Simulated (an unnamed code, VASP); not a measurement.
## SnO in VASP and in the unnamed code

```
Sn O
1.0
     3.67150    0.00000    0.00000
     0.00000    3.67150    0.00000
     0.00000    0.00000    4.46490
Sn O
2 2
Direct
  0.00000 0.50000 0.24253
  0.50000 0.00000 0.75747
  0.00000 0.00000 0.00000
  0.50000 0.50000 0.00000
```

Alike in both runs: task single point; functional PBEsol; k mesh 10 × 10 × 8; occupations gaussian, width 0.15 eV; no spin polarisation.

```csv
,VASP,unnamed code
version,VASP 6.6.1,unnamed code
potentials or method,"VASP PAW PBE potentials, release 64 (Sn_d, O)","scalar-relativistic, plane waves, PAW"
plane-wave cutoff (eV),520,520
valence electrons in the cell,40,40
```

```tsv
	VASP	unnamed code	unnamed code less VASP
gap on the k mesh at the Fermi level (eV)	none	none	-
pressure (GPa)	17.2	16.7	-0.50
traceless stress, the component that is largest in VASP (GPa)	-1.37	-1.33	+0.041
rms of the force components (eV/Å)	0.962	0.913	-0.0492
```

VASP's potentials were made for PBE, not for PBEsol. Atom by atom the forces differ by 0.049 eV/Å (rms over components). A gap of «none» marks a metal or a gap that the smearing closes. The functional is the same, so the differences come from potentials, cutoffs and numerics.

Run times:

- unnamed code: 13 s of wall time on 1 thread of an Intel Xeon Platinum 8259CL (Skylake/Cascade Lake), started by `dft run input.yaml --threads 1 --pin off --max-ram 2048MiB --backend cpu --events-out ev --progress --plain --runs-dir out`.

Each run was timed once on a shared host, so it is rough. A run may also have computed things that aren't shown. The unnamed code was a development build.
